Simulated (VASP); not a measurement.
# CsHS (P4/nmm) in VASP: a series of runs

Runs on CsHS. Level: PBEsol. Tasks: single point.

Everything below comes from runs of VASP 6.6.1. Logs are shortened: lines on timing, memory, paths and dates and some standing lists are left out, and cuts for length are marked.

### Step 1. The cell of the first run

It takes space group P4/nmm (No. 129, tetragonal). The conventional cell has a = 6.217 Å, b = 6.217 Å, c = 4.180 Å, α = 90.00°, β = 90.00°, γ = 90.00°. Cs (site symmetry -4m2) has 8 H at 3.30 to 4.38 Å and 8 S at 3.56 to 3.95 Å and 6 Cs at 4.18 to 4.40 Å within 4.4 Å. Within 1.8 Å of H (site symmetry 4mm) lie 1 S at 1.35 Å. S (site symmetry 4mm) has 1 H at 1.35 Å within 1.8 Å.

### Step 2. Single point, PBEsol

Contents of INCAR:

```
PREC = Accurate ; ENCUT = 500
EDIFF = 1E-6 ; ISMEAR = 0
SIGMA = 0.1 ; LREAL = F
LASPH = T ; NELM = 120
ALGO = Normal ; ISIF = 2
LWAVE = F ; LCHARG = T
GGA = PS ; LELF = T
LVHAR = T ; NBANDS = 25
GGA_COMPAT = F
```

Contents of KPOINTS:

```
Automatic mesh
0
Gamma
  4 4 2
```

Contents of POSCAR:

```
CsHS
1.0
    6.2170271432      0.0000000000      0.0000000000
    0.0000000000      6.2170271432      0.0000000000
    0.0000000000      0.0000000000      4.1803500809
Cs H S
2 2 2
Direct
    0.0000000000      0.0000000000      0.0000000000
    0.5000000000      0.5000000000      0.0000000000
    0.5000000000      0.0000000000      0.7384758116
    0.0000000000      0.5000000000      0.2615241884
    0.5000000000      0.0000000000      0.4160786877
    0.0000000000      0.5000000000      0.5839213123
```

Potentials or basis: VASP PAW PBE potentials, release 64 (Cs_sv, H, S).

The run is started by

```bash
$ cat potpaw_PBE.64/Cs_sv/POTCAR potpaw_PBE.64/H/POTCAR potpaw_PBE.64/S/POTCAR > POTCAR
$ mpirun -np 1 vasp_std > vasp.out
```

OUTCAR:

```text
PREC = Accurate
   ENCUT = 500
   EDIFF = 1E-6
   ISMEAR = 0
   LREAL = F
   LASPH = T
   NELM = 120
   ISIF = 2
   GGA = PS

 ion  position               nearest neighbor table
   1  0.000  0.000  0.000-
   2  0.500  0.500  0.000-
   3  0.500  0.000  0.738-   5 1.35
   4  0.000  0.500  0.262-   6 1.35
   5  0.500  0.000  0.416-   3 1.35
   6  0.000  0.500  0.584-   4 1.35

  LATTYP: Found a simple tetragonal cell.
 ALAT       =     6.2170271432
 C/A-ratio  =     0.6724033826

  Lattice vectors:

 A1 = (   6.2170271432,   0.0000000000,   0.0000000000)
 A2 = (   0.0000000000,   6.2170271432,   0.0000000000)
 A3 = (   0.0000000000,   0.0000000000,   4.1803500809)

Analysis of symmetry for initial positions (statically):
=====================================================================
 Subroutine PRICEL returns:
 Original cell was already a primitive cell.

 Routine SETGRP: Setting up the symmetry group for a
 simple tetragonal supercell.

 Subroutine GETGRP returns: Found 16 space group operations
 (whereof  8 operations were pure point group operations)
 out of a pool of 16 trial point group operations.

The static configuration has the point symmetry D_2d.
 The point group associated with its full space group is D_4h.

Analysis of symmetry for dynamics (positions and initial velocities):
=====================================================================
 Subroutine PRICEL returns:
 Original cell was already a primitive cell.

 Routine SETGRP: Setting up the symmetry group for a
 simple tetragonal supercell.

 Subroutine GETGRP returns: Found 16 space group operations
 (whereof  8 operations were pure point group operations)
 out of a pool of 16 trial point group operations.

The dynamic configuration has the point symmetry D_2d.
 The point group associated with its full space group is D_4h.

 Subroutine INISYM returns: Found 16 space group operations
 (whereof  8 operations are pure point group operations),
 and found     1 'primitive' translations

----------------------------------------------------------------------------------------

                                     Primitive cell

  volume of cell :     161.5765

  direct lattice vectors                    reciprocal lattice vectors
     6.217027143  0.000000000  0.000000000     0.160848582  0.000000000  0.000000000
     0.000000000  6.217027143  0.000000000     0.000000000  0.160848582  0.000000000
     0.000000000  0.000000000  4.180350081     0.000000000  0.000000000  0.239214415

  length of vectors
     6.217027143  6.217027143  4.180350081     0.160848582  0.160848582  0.239214415

  position of ions in fractional coordinates (direct lattice)
     0.000000000  0.000000000  0.000000000
     0.500000000  0.500000000  0.000000000
     0.500000000  0.000000000  0.738475812
     0.000000000  0.500000000  0.261524188
     0.500000000  0.000000000  0.416078688
     0.000000000  0.500000000  0.583921312

  ion indices of the primitive-cell ions
   primitive index   ion index
                 1           1
                 2           2
                 3           3
                 4           4
                 5           5
                 6           6

----------------------------------------------------------------------------------------

 KPOINTS: Automatic mesh

Automatic generation of k-mesh.
 Grid dimensions read from file:
 generate k-points for:    4    4    2

 Generating k-lattice:

  Cartesian coordinates                     Fractional coordinates (reciprocal lattice)
     0.040212145  0.000000000  0.000000000     0.250000000  0.000000000  0.000000000
     0.000000000  0.040212145  0.000000000     0.000000000  0.250000000  0.000000000
     0.000000000  0.000000000  0.119607208     0.000000000  0.000000000  0.500000000

  Length of vectors
     0.040212145  0.040212145  0.119607208

  Shift w.r.t. Gamma in fractional coordinates (k-lattice)
     0.000000000  0.000000000  0.000000000

 Subroutine IBZKPT returns following result:
 ===========================================

 Found     12 irreducible k-points:

 Following reciprocal coordinates:
            Coordinates               Weight
  0.000000  0.000000  0.000000      1.000000
  0.250000  0.000000  0.000000      4.000000
  0.500000  0.000000  0.000000      2.000000
  0.250000  0.250000  0.000000      4.000000
  0.500000  0.250000  0.000000      4.000000
  0.500000  0.500000  0.000000      1.000000
  0.000000  0.000000  0.500000      1.000000
  0.250000  0.000000  0.500000      4.000000
  0.500000  0.000000  0.500000      2.000000
  0.250000  0.250000  0.500000      4.000000
  0.500000  0.250000  0.500000      4.000000
  0.500000  0.500000  0.500000      1.000000
   k-points           NKPTS =     12   k-points in BZ     NKDIM =     12   number of bands    NBANDS=     25
   number of dos      NEDOS =    301   number of ions     NIONS =      6
   total plane-waves  NPLWV =  69120
   dimension x,y,z NGX =    48 NGY =   48 NGZ =   30
   dimension x,y,z NGXF=    96 NGYF=   96 NGZF=   60
   ions per type =               2   2   2
   NGX,Y,Z   is equivalent  to a cutoff of  12.84, 12.84, 11.93 a.u.
   NGXF,Y,Z  is equivalent  to a cutoff of  25.67, 25.67, 23.86 a.u.
 SYSTEM =  unknown system
   PREC   = accura    normal or accurate (medium, high low for compatibility)
   ISTART =      0    job   : 0-new  1-cont  2-samecut
   ICHARG =      2    charge: 1-file 2-atom 10-const
   ISPIN  =      1    spin polarized calculation?
   LNONCOLLINEAR =      F non collinear calculations
   LSORBIT =      F    spin-orbit coupling
   LASPH  =      T    aspherical Exc in radial PAW
   ENCUT  =  500.0 eV  36.75 Ry    6.06 a.u.  11.34 11.34  7.62*2*pi/ulx,y,z
   NELM   =    120;   NELMIN=  2; NELMDL= -5     # of ELM steps
   EDIFF  = 0.1E-05   stopping-criterion for ELM
   LREAL  =      F    real-space projection
   EDIFFG = 0.1E-04   stopping-criterion for IOM
   NSW    =      0    number of steps for IOM
   IBRION =     -1    ionic relax: 0-MD 1-quasi-New 2-CG
   NFREE  =      0    steps in history (QN), initial steepest desc. (CG)
   ISIF   =      2    stress and relaxation
   ISYM   =      2    0-nonsym 1-usesym 2-fastsym
   POTIM  = 0.5000    time-step for ionic-motion
   TEBEG  =    0.0;   TEEND  =   0.0 temperature during run
   PSTRESS=    0.0 pullay stress
   NELECT =      32.0000    total number of electrons
   NUPDOWN=      -1.0000    fix difference up-down
   EMIN   =  10.00;   EMAX   =-10.00  energy-range for DOS
   EFERMI =   0.00;   METHOD = LEGACY
   ISMEAR =     0;   SIGMA  =   0.10  broadening in eV -4-tet -1-fermi 0-gaus
   EFERMI_NEDOS =   21; number of points for ismear=-14 and -15
   IALGO  =     38    algorithm
   IMIX   =      4    mixing-type and parameters
     AMIX     =   0.40;   BMIX     =  1.00
     AMIX_MAG =   1.60;   BMIX_MAG =  1.00
  volume/ion in A,a.u.               =      26.93       181.73
  Fermi-wavevector in a.u.,A,eV,Ry     =   0.954257  1.803285 12.389557  0.910607
  Thomas-Fermi vector in A             =   2.082987
   LORBIT       =      0    0 simple, 1 ext, 2 COOP (PROOUT), +10 PAW based schemes
   GGA     = PS    functional components
   LHFCALC =     F    Hartree Fock is set to
   AEXX    =    0.0000 exact exchange contribution
   IVDW    =     0    specifies the selected vdW correction
   LEPSILON=     F    determine dielectric tensor
   LRPA    =     F    only Hartree local field effects (RPA)
 non-spin polarized calculation
 Gauss-broadening in eV      SIGMA  =   0.10
  energy-cutoff  :      500.00
  volume of cell :      161.58
 maximum number of plane-waves:      4128
 NGX is ok and might be reduce to    48
   NGX = 23   NGY = 23   NGZ = 15

 number of electron      31.9999999 magnetization

 Free energy of the ion-electron system (eV)
  ---------------------------------------------------
  ext. energy  EPLUGINS =         0.00000000
  ---------------------------------------------------
  free energy    TOTEN  =       -21.74105876 eV

  energy without entropy =      -21.74105876  energy(sigma->0) =      -21.74105876

 E-fermi :   0.9352     XC(G=0):  -8.1708

 val. band max:        0.4839495566   @ k =   0.5000   0.5000   0.5000
 cond. band min:       3.0658027856   @ k =   0.0000   0.0000   0.0000
 fundamental gap:      2.5818532290
 Fermi energy:         0.9352066755

 k-point     1 :       0.0000    0.0000    0.0000
  band No.  band energies     occupation
      1     -20.1429      2.00000
      2     -20.0648      2.00000
      3     -11.0793      2.00000
      4     -11.0024      2.00000
      5      -7.3037      2.00000
      6      -7.3037      2.00000
[... 17 lines left out ...]
     24       8.2093      0.00000
     25       8.2591      0.00000

 k-point     2 :       0.2500    0.0000    0.0000
  band No.  band energies     occupation
      1     -20.1308      2.00000
      2     -20.0756      2.00000
      3     -11.0973      2.00000
      4     -11.0462      2.00000
      5      -7.2340      2.00000
      6      -7.1423      2.00000
[... 17 lines left out ...]
     24       7.7559      0.00000
     25       7.9618      0.00000

 k-point     3 :       0.5000    0.0000    0.0000
  band No.  band energies     occupation
      1     -20.1026      2.00000
      2     -20.1026      2.00000
      3     -11.1017      2.00000
      4     -11.1017      2.00000
      5      -7.0589      2.00000
      6      -7.0589      2.00000
[... 17 lines left out ...]
     24       7.6393      0.00000
     25       7.7570      0.00000

 k-point     4 :       0.2500    0.2500    0.0000
  band No.  band energies     occupation
      1     -20.1220      2.00000
      2     -20.0829      2.00000
      3     -11.1200      2.00000
      4     -11.0862      2.00000
      5      -7.1591      2.00000
      6      -7.0197      2.00000
[... 17 lines left out ...]
     24       7.6300      0.00000
     25       7.6769      0.00000

 k-point     5 :       0.5000    0.2500    0.0000
  band No.  band energies     occupation
      1     -20.1017      2.00000
      2     -20.1017      2.00000
      3     -11.1335      2.00000
      4     -11.1335      2.00000
      5      -7.0347      2.00000
      6      -7.0347      2.00000
[... 17 lines left out ...]
     24       7.3106      0.00000
     25       8.1271      0.00000

 k-point     6 :       0.5000    0.5000    0.0000
  band No.  band energies     occupation
      1     -20.1009      2.00000
      2     -20.1009      2.00000
      3     -11.1644      2.00000
      4     -11.1644      2.00000
      5      -7.0216      2.00000
      6      -7.0216      2.00000
[... 17 lines left out ...]
     24       7.2435      0.00000
     25       8.3031      0.00000

 k-point     7 :       0.0000    0.0000    0.5000
  band No.  band energies     occupation
      1     -20.0787      2.00000
      2     -20.0078      2.00000
      3     -10.9488      2.00000
      4     -10.7383      2.00000
      5      -7.1747      2.00000
      6      -7.1264      2.00000
[... 17 lines left out ...]
     24       7.7683      0.00000
     25       7.9596      0.00000

 k-point     8 :       0.2500    0.0000    0.5000
  band No.  band energies     occupation
      1     -20.0681      2.00000
      2     -20.0179      2.00000
      3     -10.9114      2.00000
      4     -10.7614      2.00000
      5      -7.2075      2.00000
      6      -7.1621      2.00000
[... 17 lines left out ...]
     24       7.9365      0.00000
     25       8.0870      0.00000

 k-point     9 :       0.5000    0.0000    0.5000
  band No.  band energies     occupation
      1     -20.0427      2.00000
      2     -20.0427      2.00000
      3     -10.8292      2.00000
      4     -10.8292      2.00000
      5      -7.2236      2.00000
      6      -7.2236      2.00000
[... 17 lines left out ...]
     24       7.6043      0.00000
     25       7.9083      0.00000

 k-point    10 :       0.2500    0.2500    0.5000
  band No.  band energies     occupation
      1     -20.0604      2.00000
      2     -20.0249      2.00000
      3     -10.8816      2.00000
      4     -10.7747      2.00000
      5      -7.2904      2.00000
      6      -7.2434      2.00000
[... 17 lines left out ...]
     24       7.3758      0.00000
     25       7.4611      0.00000

 k-point    11 :       0.5000    0.2500    0.5000
  band No.  band energies     occupation
      1     -20.0422      2.00000
      2     -20.0422      2.00000
      3     -10.8199      2.00000
      4     -10.8199      2.00000
      5      -7.3042      2.00000
      6      -7.3042      2.00000
[... 17 lines left out ...]
     24       7.0537      0.00000
     25       8.5090      0.00000

 k-point    12 :       0.5000    0.5000    0.5000
  band No.  band energies     occupation
      1     -20.0418      2.00000
      2     -20.0418      2.00000
      3     -10.8105      2.00000
      4     -10.8105      2.00000
      5      -7.4295      2.00000
      6      -7.4295      2.00000
[... 17 lines left out ...]
     24       6.6513      0.00000
     25       9.1276      0.00000

------------------------ aborting loop because EDIFF is reached ----------------------------------------

  FORCE on cell =-STRESS in cart. coord.  units (eV):
  Direction    XX          YY          ZZ          XY          YZ          ZX
  --------------------------------------------------------------------------------------
  -------------------------------------------------------------------------------------
  Total        0.0251968      0.0251968     -0.1551296      0.0000000     -0.0000000      0.0000000
  in kB        0.2498493      0.2498493     -1.5382508      0.0000000     -0.0000000      0.0000000
  external PRESSURE =      -0.3461840 kB  Pullay stress =       0.0000000 kB

 VOLUME and BASIS-vectors are now :
 -----------------------------------------------------------------------------
  energy-cutoff  :      500.00
  volume of cell :      161.58
      direct lattice vectors                 reciprocal lattice vectors
     6.217027143  0.000000000  0.000000000     0.160848582  0.000000000  0.000000000
     0.000000000  6.217027143  0.000000000     0.000000000  0.160848582  0.000000000
     0.000000000  0.000000000  4.180350081     0.000000000  0.000000000  0.239214415

 POSITION                                       TOTAL-FORCE (eV/Angst)
 -----------------------------------------------------------------------------------
      0.00000      0.00000      0.00000        -0.000000      0.000000      0.000000
      3.10851      3.10851      0.00000        -0.000000     -0.000000      0.000000
      3.10851      0.00000      3.08709        -0.000000     -0.000000     -0.065306
      0.00000      3.10851      1.09326        -0.000000      0.000000      0.065306
      3.10851      0.00000      1.73935        -0.000000     -0.000000      0.068313
      0.00000      3.10851      2.44100         0.000000     -0.000000     -0.068313
 -----------------------------------------------------------------------------------
    total drift:                                0.000000      0.000000     -0.000000

  FREE ENERGIE OF THE ION-ELECTRON SYSTEM (eV)
  ---------------------------------------------------
  free  energy   TOTEN  =       -21.7410587604 eV

  energy  without entropy=      -21.7410587604  energy(sigma->0) =      -21.74105876
```

It took 41 s on 1 thread of Intel Xeon (Emerald Rapids), shared host; peak memory 0.26 GiB.

Results:

| Item | Value |
| --- | --- |
| Free energy | -21.7411 eV |
| Pressure | 0.0 GPa |
| Largest force | 0.068 eV/Å |
| Band gap on the k mesh | 2.58 eV (least direct gap 2.59 eV) |

Forces in eV/Å, atoms in the order of the input:
```
Cs   0.000  0.000  0.000
Cs   0.000  0.000  0.000
H    0.000  0.000 -0.065
H    0.000  0.000  0.065
S    0.000  0.000  0.068
S    0.000  0.000 -0.068
```

Levels at points of the mesh, in eV from the valence-band top:
| k point | band 12 | band 13 | band 14 | band 15 | band 16 | band 17 | band 18 | band 19 | band 20 | band 21 |
| --- | --- | --- | --- | --- | --- | --- | --- | --- | --- | --- |
| (0.00, 0.00, 0.00) | -3.19 | -0.47 | -0.47 | -0.01 | -0.01 | 2.58 | 3.03 | 3.65 | 3.87 | 4.43 |
| (0.50, 0.00, 0.00) | -3.27 | -0.82 | -0.82 | -0.31 | -0.31 | 3.34 | 3.34 | 4.72 | 4.72 | 5.81 |
| (0.50, 0.50, 0.00) | -3.32 | -1.33 | -1.33 | -0.31 | -0.31 | 3.92 | 3.92 | 4.88 | 4.88 | 6.23 |
| (0.00, 0.00, 0.50) | -4.76 | -1.05 | -1.05 | -0.13 | -0.13 | 4.93 | 5.91 | 6.31 | 6.92 | 6.92 |
| (0.50, 0.00, 0.50) | -4.42 | -0.64 | -0.64 | -0.26 | -0.26 | 5.15 | 5.15 | 5.55 | 5.55 | 5.74 |
| (0.50, 0.50, 0.50) | -4.14 | -0.47 | -0.47 | 0.00 | 0.00 | 4.11 | 4.11 | 4.47 | 4.47 | 5.66 |

Caveat: the k points lie up to 0.75 Å⁻¹ apart; the PAW data sets were made with another functional, which shifts forces and pressure a little; spin-orbit coupling is left out, which moves the levels of the heavy elements.

### Step 3. Single point, PBEsol

This run uses another cell than the first one, of 27.96 Å³/atom.

Contents of INCAR:

```
SYSTEM = CsHS
PREC = Accurate ; ENCUT = 500
EDIFF = 1E-6 ; ISMEAR = 0
SIGMA = 0.1 ; LREAL = .False.
LASPH = .True. ; NELM = 120
ALGO = Normal ; ISIF = 2
LWAVE = .False. ; LCHARG = .True.
GGA = PS ; LELF = .True.
LVHAR = .True. ; NBANDS = 25
GGA_COMPAT = .False.
```

Contents of KPOINTS:

```
regular mesh
0
Gamma
  4 4 4
  0 0 0
```

Contents of POSCAR:

```
CsHS
1.0
    4.6505721585      0.0000000000      0.0000000000
    0.0000000000      4.6505721585      0.0000000000
    0.0000000000      0.0000000000      7.7556680289
Cs H S
2 2 2
Direct
    0.0000000000      0.0000000000      0.0000000000
    0.5000000000      0.5000000000      0.0000000000
    0.5000000000      0.0000000000      0.6590000000
    0.0000000000      0.5000000000      0.3410000000
    0.5000000000      0.0000000000      0.2190000000
    0.0000000000      0.5000000000      0.7810000000
```

Potentials or basis: VASP PAW PBE potentials, release 64 (Cs_sv, H, S).

The run is started by

```bash
$ cat potpaw_PBE.64/Cs_sv/POTCAR potpaw_PBE.64/H/POTCAR potpaw_PBE.64/S/POTCAR > POTCAR
$ mpirun -np 1 vasp_std > vasp.out
```

Run time: 46 s. Hardware: 1 thread of Intel Xeon 8481C, shared host; peak memory 0.29 GiB.

The run converged. Its results:

```yaml
Free_energy: -9.9378 eV
Pressure: 8.4 GPa
Largest_force: 2.900 eV/Å
Band_gap_on_the_k_mesh: zero (bands 16 and 17 overlap by 0.23 eV)
```

Forces on the atoms (eV/Å):
```
Cs   0.000  0.000  0.000
Cs   0.000  0.000  0.000
H    0.000  0.000  0.102
H    0.000  0.000 -0.102
S    0.000  0.000  2.900
S    0.000  0.000 -2.900
```

Stress tensor (GPa, compression positive):
```
9.78 0.00 0.00
0.00 9.78 0.00
0.00 0.00 5.51
```

Levels at points of the mesh, in eV from the Fermi level:
```csv
k point,band 13,band 14,band 15,band 16,band 17,band 18,band 19,band 20
"(0.00, 0.00, 0.00)",-1.16,-1.16,-0.20,-0.07,-0.07,0.04,3.50,5.20
"(0.50, 0.00, 0.00)",-0.56,-0.56,-0.27,-0.27,0.35,0.35,5.58,5.58
"(0.50, 0.50, 0.00)",-1.01,-1.01,0.17,0.17,0.33,0.33,4.98,4.98
"(0.00, 0.00, 0.50)",-1.19,-1.09,-0.43,-0.03,-0.03,0.20,3.51,4.56
"(0.50, 0.00, 0.50)",-0.59,-0.59,-0.56,-0.56,0.54,0.54,5.26,5.26
"(0.50, 0.50, 0.50)",-0.53,-0.53,-0.26,-0.26,0.10,0.10,5.16,5.16
```

Caveat: the cell stands under pressure; semilocal functionals underestimate gaps, and a narrow one can read as zero; the PAW data sets were made with another functional, which shifts forces and pressure a little; spin-orbit coupling is left out, which moves the levels of the heavy elements.

(Part 1 of 2 ends here.)

The gap in the log of VASP goes by the Fermi energy; the results here count the filled bands.